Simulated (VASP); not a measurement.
Set up this calculation in VASP 6.6.1, as the native input.

```yaml
Task: single point
Functional: PBE
Dispersion: D3(BJ)
Potentials_or_basis: VASP PAW PBE potentials, release 64 (As)
Cutoff: 400 eV
k_mesh: 12 × 12 × 1
Occupations: gaussian, width 0.02 eV
Spin: no spin polarisation
Dipole_correction: yes
Further_INCAR_settings: ALGO = Normal; EDIFF = 1e-06; NBANDS = 12; NELMDL = -8
```

The structure of As lies in POSCAR:

```
As
1.0
    3.6055096700      0.0000000000      0.0000000000
   -1.8027548350      3.1224629670      0.0000000000
    0.0000000000      0.0000000000     22.7821770020
As
2
Direct
    0.3333333333      0.6666666667      0.4694698075
    0.6666666667      0.3333333333      0.5305301925
```

One way to write it, as run:

INCAR

```
SYSTEM = As
PREC     = Accurate       ! precision mode
ENCUT    = 400            ! plane-wave cutoff, eV
EDIFF    = 1E-6           ! SCF threshold, eV
ISMEAR   = 0              ! smearing method
SIGMA    = 0.02           ! smearing width, eV
LREAL    = .FALSE.        ! projectors in reciprocal space
LASPH    = .TRUE.         ! aspherical terms in the spheres
NELM     = 120            ! most SCF steps
ALGO     = Normal         ! electronic algorithm
ISIF     = 2              ! what is computed and relaxed
LWAVE    = .FALSE.        ! write WAVECAR
LCHARG   = .TRUE.         ! write CHGCAR
LDIPOL   = .TRUE.       
IDIPOL   = 3            
DIPOL    = 0.5 0.5 0.500
GGA      = PE             ! functional
IVDW     = 12             ! dispersion correction
LELF     = .TRUE.         ! ELF
LVHAR    = .TRUE.       
LVACPOTAV= .TRUE.       
NBANDS   = 12             ! bands
GGA_COMPAT= .FALSE.      
NELMDL   = -8
```

KPOINTS

```
regular mesh
0
G
  12 12 1
  0 0 0
```

Potentials or basis: VASP PAW PBE potentials, release 64 (As).

Launch:

```bash
$ cat potpaw_PBE.64/As/POTCAR > POTCAR
$ mpirun -np 1 vasp_std > vasp.out
```

Results of the run:

| Quantity | Value |
| --- | --- |
| Largest force | 0.057 eV/Å |
| Band gap on the k mesh | 1.64 eV (least direct gap 1.95 eV) |
| Dispersion energy per atom | -0.208 eV |

Run time: 43 s on 1 thread of Intel(R) Xeon(R) Processor (Emerald Rapids), on a shared host, peak memory 0.28 GiB.
